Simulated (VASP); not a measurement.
# TiH2 (I4/mmm) in VASP: single point with r2SCAN

Aim: the single point of TiH2 with r2SCAN.

Everything below comes from runs of VASP 6.6.1. Logs are shortened: lines on timing, memory, paths and dates and some standing lists are left out, and cuts for length are marked.

**1. The cell of the first run**

The structure is tetragonal, space group I4/mmm (No. 139). The conventional cell has a = 3.193 Å, b = 3.193 Å, c = 4.267 Å, α = 90.00°, β = 90.00°, γ = 90.00°. Ti (site symmetry 4/mmm) has 8 H at 1.92 Å within 2.5 Å. Within 2.5 Å of H (site symmetry -4m2) lie 4 Ti at 1.92 Å and 6 H at 2.13 to 2.26 Å.

**2. Single point, r2SCAN**

Contents of POSCAR:

```
TiH2
1.0
   -1.5965000000      1.5965000000      2.1335000000
    1.5965000000     -1.5965000000      2.1335000000
    1.5965000000      1.5965000000     -2.1335000000
Ti H
1 2
Direct
    0.0000000000      0.0000000000      0.0000000000
    0.7500000000      0.2500000000      0.5000000000
    0.2500000000      0.7500000000      0.5000000000
```

Contents of INCAR.step1:

```
SYSTEM = TiH2
PREC     = Accurate       ! precision mode
ENCUT    = 520            ! plane-wave cutoff, eV
ISMEAR   = 0              ! smearing method
SIGMA    = 0.15           ! smearing width, eV
LREAL    = .FALSE.        ! projectors in reciprocal space
LASPH    = .TRUE.         ! aspherical terms in the spheres
NELM     = 100            ! most SCF steps
NBANDS   = 14             ! bands
GGA      = PE             ! functional
ALGO     = Normal         ! electronic algorithm
EDIFF    = 1E-4           ! SCF threshold, eV
LWAVE    = .TRUE.         ! write WAVECAR
LCHARG   = .FALSE.        ! write CHGCAR
```

Contents of INCAR.step2:

```
SYSTEM = TiH2
PREC     = Accurate       ! precision mode
ENCUT    = 520            ! plane-wave cutoff, eV
EDIFF    = 1E-6           ! SCF threshold, eV
ISMEAR   = 0              ! smearing method
SIGMA    = 0.15           ! smearing width, eV
LREAL    = .FALSE.        ! projectors in reciprocal space
LASPH    = .TRUE.         ! aspherical terms in the spheres
NELM     = 100            ! most SCF steps
ALGO     = Normal         ! electronic algorithm
ISIF     = 2              ! what is computed and relaxed
LWAVE    = .FALSE.        ! write WAVECAR
LCHARG   = .TRUE.         ! write CHGCAR
METAGGA  = R2SCAN         ! meta-GGA
LMIXTAU  = .TRUE.       
LELF     = .TRUE.         ! ELF
LVHAR    = .TRUE.       
NBANDS   = 14             ! bands
ISTART   = 1
```

Contents of KPOINTS:

```
Automatic mesh
0
G
  24 24 24
  0 0 0
```

Potentials or basis: VASP PAW PBE potentials, release 64 (Ti_sv, H).

Run with:

```console
cat potpaw_PBE.64/Ti_sv/POTCAR potpaw_PBE.64/H/POTCAR > POTCAR
cp INCAR.step1 INCAR
mpirun -np 1 vasp_std > vasp.out
cp INCAR.step2 INCAR
mpirun -np 1 vasp_std > vasp.out
```

OUTCAR:

```text
SYSTEM = TiH2
   PREC = Accurate
   ENCUT = 520
   EDIFF = 1E-6
   ISMEAR = 0
   LREAL = .FALSE.
   LASPH = .TRUE.
   NELM = 100
   ISIF = 2
   METAGGA = R2SCAN
   ISTART = 1

 ion  position               nearest neighbor table
   1  0.000  0.000  0.000-
   2  0.750  0.250  0.500-
   3  0.250  0.750  0.500-

  LATTYP: Found a body centered tetragonal cell.
 ALAT       =     3.1930000000
 C/A-ratio  =     1.3363607892

  Lattice vectors:

 A1 = (  -1.5965000000,   1.5965000000,   2.1335000000)
 A2 = (   1.5965000000,  -1.5965000000,   2.1335000000)
 A3 = (   1.5965000000,   1.5965000000,  -2.1335000000)

Analysis of symmetry for initial positions (statically):
=====================================================================
 Subroutine PRICEL returns:
 Original cell was already a primitive cell.

 Routine SETGRP: Setting up the symmetry group for a
 body centered tetragonal supercell.

 Subroutine GETGRP returns: Found 16 space group operations
 (whereof 16 operations were pure point group operations)
 out of a pool of 16 trial point group operations.

The static configuration has the point symmetry D_4h.

Analysis of symmetry for dynamics (positions and initial velocities):
=====================================================================
 Subroutine PRICEL returns:
 Original cell was already a primitive cell.

 Routine SETGRP: Setting up the symmetry group for a
 body centered tetragonal supercell.

 Subroutine GETGRP returns: Found 16 space group operations
 (whereof 16 operations were pure point group operations)
 out of a pool of 16 trial point group operations.

The dynamic configuration has the point symmetry D_4h.

 Subroutine INISYM returns: Found 16 space group operations
 (whereof 16 operations are pure point group operations),
 and found     1 'primitive' translations

----------------------------------------------------------------------------------------

                                     Primitive cell

  volume of cell :      21.7516

  direct lattice vectors                    reciprocal lattice vectors
    -1.596500000  1.596500000  2.133500000     0.000000000  0.313185092  0.234356691
     1.596500000 -1.596500000  2.133500000     0.313185092  0.000000000  0.234356691
     1.596500000  1.596500000 -2.133500000     0.313185092  0.313185092  0.000000000

  length of vectors
     3.106355863  3.106355863  3.106355863     0.391162320  0.391162320  0.442910605

  position of ions in fractional coordinates (direct lattice)
     0.000000000  0.000000000  0.000000000
     0.750000000  0.250000000  0.500000000
     0.250000000  0.750000000  0.500000000

  ion indices of the primitive-cell ions
   primitive index   ion index
                 1           1
                 2           2
                 3           3

----------------------------------------------------------------------------------------

 KPOINTS: Automatic mesh

Automatic generation of k-mesh.
 Grid dimensions read from file:
 generate k-points for:   24   24   24

 Generating k-lattice:

  Cartesian coordinates                     Fractional coordinates (reciprocal lattice)
     0.000000000  0.013049379  0.009764862     0.041666667  0.000000000  0.000000000
     0.013049379  0.000000000  0.009764862     0.000000000  0.041666667  0.000000000
     0.013049379  0.013049379  0.000000000     0.000000000  0.000000000  0.041666667

  Length of vectors
     0.016298430  0.016298430  0.018454609

  Shift w.r.t. Gamma in fractional coordinates (k-lattice)
     0.000000000  0.000000000  0.000000000

 Subroutine IBZKPT returns following result:
 ===========================================

 Found   1063 irreducible k-points:

 Following reciprocal coordinates:
            Coordinates               Weight
  0.000000  0.000000  0.000000      1.000000
  0.041667  0.000000 -0.000000      8.000000
  0.083333 -0.000000  0.000000      8.000000
  0.125000 -0.000000  0.000000      8.000000
  0.166667  0.000000 -0.000000      8.000000
  0.208333 -0.000000  0.000000      8.000000
[... 16 lines left out ...]
  0.416667  0.041667  0.000000     16.000000
  0.458333  0.041667  0.000000     16.000000
 [... further k-points ...]
   k-points           NKPTS =   1063   k-points in BZ     NKDIM =   1063   number of bands    NBANDS=     14
   number of dos      NEDOS =    301   number of ions     NIONS =      3
   total plane-waves  NPLWV =  13824
   dimension x,y,z NGX =    24 NGY =   24 NGZ =   24
   dimension x,y,z NGXF=    48 NGYF=   48 NGZF=   48
   ions per type =               1   2
   NGX,Y,Z   is equivalent  to a cutoff of  12.84, 12.84, 12.84 a.u.
   NGXF,Y,Z  is equivalent  to a cutoff of  25.69, 25.69, 25.69 a.u.
 SYSTEM =  TiH2
   PREC   = accura    normal or accurate (medium, high low for compatibility)
   ISTART =      1    job   : 0-new  1-cont  2-samecut
   ICHARG =      0    charge: 1-file 2-atom 10-const
   ISPIN  =      1    spin polarized calculation?
   LNONCOLLINEAR =      F non collinear calculations
   LSORBIT =      F    spin-orbit coupling
   LASPH  =      T    aspherical Exc in radial PAW
   ENCUT  =  520.0 eV  38.22 Ry    6.18 a.u.   5.78  5.78  5.78*2*pi/ulx,y,z
   NELM   =    100;   NELMIN=  2; NELMDL=  0     # of ELM steps
   EDIFF  = 0.1E-05   stopping-criterion for ELM
   LREAL  =      F    real-space projection
   EDIFFG = 0.1E-04   stopping-criterion for IOM
   NSW    =      0    number of steps for IOM
   IBRION =     -1    ionic relax: 0-MD 1-quasi-New 2-CG
   NFREE  =      0    steps in history (QN), initial steepest desc. (CG)
   ISIF   =      2    stress and relaxation
   ISYM   =      2    0-nonsym 1-usesym 2-fastsym
   POTIM  = 0.5000    time-step for ionic-motion
   TEBEG  =    0.0;   TEEND  =   0.0 temperature during run
   PSTRESS=    0.0 pullay stress
   NELECT =      14.0000    total number of electrons
   NUPDOWN=      -1.0000    fix difference up-down
   EMIN   =  10.00;   EMAX   =-10.00  energy-range for DOS
   EFERMI =   0.00;   METHOD = LEGACY
   ISMEAR =     0;   SIGMA  =   0.15  broadening in eV -4-tet -1-fermi 0-gaus
   EFERMI_NEDOS =   21; number of points for ismear=-14 and -15
   IALGO  =     38    algorithm
   IMIX   =      4    mixing-type and parameters
     AMIX     =   0.40;   BMIX     =  1.00
     AMIX_MAG =   1.60;   BMIX_MAG =  1.00
  volume/ion in A,a.u.               =       7.25        48.93
  Fermi-wavevector in a.u.,A,eV,Ry     =   1.413472  2.671076 27.183139  1.997904
  Thomas-Fermi vector in A             =   2.535114
   LORBIT       =      0    0 simple, 1 ext, 2 COOP (PROOUT), +10 PAW based schemes
   METAGGA = R2SCAN    functional components
   LHFCALC =     F    Hartree Fock is set to
   AEXX    =    0.0000 exact exchange contribution
   IVDW    =     0    specifies the selected vdW correction
   LEPSILON=     F    determine dielectric tensor
   LRPA    =     F    only Hartree local field effects (RPA)
 non-spin polarized calculation
 Gauss-broadening in eV      SIGMA  =   0.15
  energy-cutoff  :      520.00
  volume of cell :       21.75
 maximum number of plane-waves:       600
   NGX = 11   NGY = 11   NGZ = 11

 number of electron      14.0000000 magnetization

 Free energy of the ion-electron system (eV)
  ---------------------------------------------------
  ext. energy  EPLUGINS =         0.00000000
  ---------------------------------------------------
  free energy    TOTEN  =       -21.49532083 eV

  energy without entropy =      -21.48177412  energy(sigma->0) =      -21.48854747

 E-fermi :   7.8952     XC(G=0): -12.3375

 val. band max:        7.8921920523   @ k =  -0.1667   0.1250   0.0000
 cond. band min:       7.8969985724   @ k =  -0.1250   0.3750   0.0833
 fundamental gap:      0.0048065201
 Fermi energy:         7.8952331817

 k-point     1 :       0.0000    0.0000    0.0000
  band No.  band energies     occupation
      1     -51.8485      2.00000
      2     -26.8804      2.00000
      3     -26.8804      2.00000
      4     -26.8671      2.00000
      5      -3.3190      2.00000
      6       7.5122      1.99970
      7       7.5122      1.99970
      8       7.8986      0.97442
      9       8.0800      0.08149
     10       9.1754      0.00000
     11       9.6586      0.00000
     12      22.6245      0.00000
     13      24.1557      0.00000
     14      24.1557      0.00000

 k-point     2 :       0.0417    0.0000   -0.0000
  band No.  band energies     occupation
      1     -51.8475      2.00000
      2     -26.8857      2.00000
      3     -26.8815      2.00000
      4     -26.8695      2.00000
      5      -3.2745      2.00000
      6       7.0051      2.00000
      7       7.5303      1.99942
      8       7.7883      1.68668
      9       8.7461      0.00000
     10       9.1660      0.00000
     11       9.6446      0.00000
     12      22.1221      0.00000
     13      24.1657      0.00000
     14      24.3653      0.00000

 k-point     3 :       0.0833   -0.0000    0.0000
  band No.  band energies     occupation
      1     -51.8445      2.00000
      2     -26.9047      2.00000
      3     -26.8847      2.00000
      4     -26.8731      2.00000
      5      -3.1427      2.00000
      6       6.2682      2.00000
      7       7.5807      1.99697
      8       7.8322      1.44777
      9       9.1431      0.00000
     10       9.5714      0.00000
     11       9.6126      0.00000
     12      21.1973      0.00000
     13      24.1895      0.00000
     14      24.3682      0.00000

 k-point     4 :       0.1250   -0.0000    0.0000
  band No.  band energies     occupation
      1     -51.8399      2.00000
      2     -26.9369      2.00000
      3     -26.8898      2.00000
      4     -26.8767      2.00000
      5      -2.9279      2.00000
      6       5.5623      2.00000
      7       7.6511      1.97866
      8       7.9126      0.86960
      9       9.1216      0.00000
     10       9.5529      0.00000
     11      10.4122      0.00000
     12      20.2201      0.00000
     13      23.8217      0.00000
     14      24.2090      0.00000

 k-point     5 :       0.1667    0.0000   -0.0000
  band No.  band energies     occupation
      1     -51.8338      2.00000
      2     -26.9793      2.00000
      3     -26.8965      2.00000
      4     -26.8807      2.00000
      5      -2.6377      2.00000
      6       4.9094      2.00000
      7       7.7198      1.90187
      8       8.0073      0.29050
      9       9.1264      0.00000
     10       9.5056      0.00000
     11      11.2076      0.00000
[... 276 lines left out ...]
 k-point    22 :       0.3750    0.0417    0.0000
  band No.  band energies     occupation
      1     -51.7961      2.00000
      2     -27.2331      2.00000
      3     -26.9423      2.00000
      4     -26.9042      2.00000
      5      -0.4172      2.00000
      6       2.4968      2.00000
      7       7.5394      1.99921
      8       8.0873      0.07011
      9       9.8797      0.00000
     10      10.1293      0.00000
     11      13.1057      0.00000
     12      15.3702      0.00000
     13      20.7134      0.00000
     14      22.3551      0.00000

 k-point    23 :       0.4167    0.0417    0.0000
  band No.  band energies     occupation
      1     -51.7920      2.00000
      2     -27.2599      2.00000
      3     -26.9463      2.00000
      4     -26.9074      2.00000
      5      -0.1016      2.00000
      6       2.2889      2.00000
      7       7.4874      1.99988
      8       8.0438      0.16118
      9      10.0420      0.00000
     10      10.2636      0.00000
     11      12.9607      0.00000
     12      15.0818      0.00000
     13      20.6342      0.00000
     14      22.3518      0.00000

 k-point    24 :       0.4583    0.0417    0.0000
  band No.  band energies     occupation
      1     -51.7898      2.00000
      2     -27.2747      2.00000
      3     -26.9482      2.00000
      4     -26.9095      2.00000
      5       0.0857      2.00000
      6       2.1738      2.00000
      7       7.4572      1.99996
      8       8.0158      0.25579
      9      10.1503      0.00000
     10      10.3280      0.00000
     11      12.8410      0.00000
     12      14.9452      0.00000
     13      20.5881      0.00000
     14      22.2697      0.00000

 [... further k-points ...]
[... 5 lines left out ...]
  --------------------------------------------------------------------------------------
  -------------------------------------------------------------------------------------
  Total       -0.2750735     -0.2750735     -0.3976240      0.0000000     -0.0000000      0.0000000
  in kB      -20.2613687    -20.2613687    -29.2882038      0.0000000     -0.0000000      0.0000000
  external PRESSURE =     -23.2703137 kB  Pullay stress =       0.0000000 kB

 VOLUME and BASIS-vectors are now :
 -----------------------------------------------------------------------------
  energy-cutoff  :      520.00
  volume of cell :       21.75
      direct lattice vectors                 reciprocal lattice vectors
    -1.596500000  1.596500000  2.133500000     0.000000000  0.313185092  0.234356691
     1.596500000 -1.596500000  2.133500000     0.313185092  0.000000000  0.234356691
     1.596500000  1.596500000 -2.133500000     0.313185092  0.313185092  0.000000000

 POSITION                                       TOTAL-FORCE (eV/Angst)
 -----------------------------------------------------------------------------------
      0.00000      0.00000      0.00000        -0.000000      0.000000      0.000000
     -0.00000      1.59650      1.06675         0.000000     -0.000000     -0.000000
      1.59650     -0.00000      1.06675        -0.000000      0.000000      0.000000
 -----------------------------------------------------------------------------------
    total drift:                                0.000000      0.000000      0.000000

  FREE ENERGIE OF THE ION-ELECTRON SYSTEM (eV)
  ---------------------------------------------------
  free  energy   TOTEN  =       -21.4953208295 eV

  energy  without entropy=      -21.4817741152  energy(sigma->0) =      -21.48854747
```

Run time: 12 min. Hardware: 1 thread of AMD EPYC 9R45 (Zen 5), shared host; peak memory 0.39 GiB.

What came out:

- Free energy: -21.4953 eV
- Pressure: -2.3 GPa
- Band gap on the k mesh: zero (bands 7 and 8 overlap by 0.64 eV)

Stress tensor (GPa, compression positive):
```
-2.03  0.00  0.00
 0.00 -2.03  0.00
 0.00  0.00 -2.93
```

Levels at points of the mesh, in eV from the Fermi level:
| k point | band 4 | band 5 | band 6 | band 7 | band 8 | band 9 | band 10 | band 11 |
| --- | --- | --- | --- | --- | --- | --- | --- | --- |
| (0.00, 0.00, 0.00) | -34.76 | -11.21 | -0.38 | -0.38 | 0.00 | 0.18 | 1.28 | 1.76 |
| (0.50, 0.00, 0.00) | -34.80 | -7.81 | -5.73 | -0.41 | 0.11 | 2.29 | 2.41 | 4.93 |
| (0.50, 0.50, 0.00) | -34.88 | -6.22 | -6.05 | -3.21 | 2.37 | 2.43 | 2.61 | 7.02 |
| (0.50, 0.50, 0.50) | -34.93 | -6.71 | -5.26 | -3.09 | 2.38 | 2.48 | 2.48 | 7.33 |

Caveat: the PAW data sets were made with another functional, which shifts forces and pressure a little.
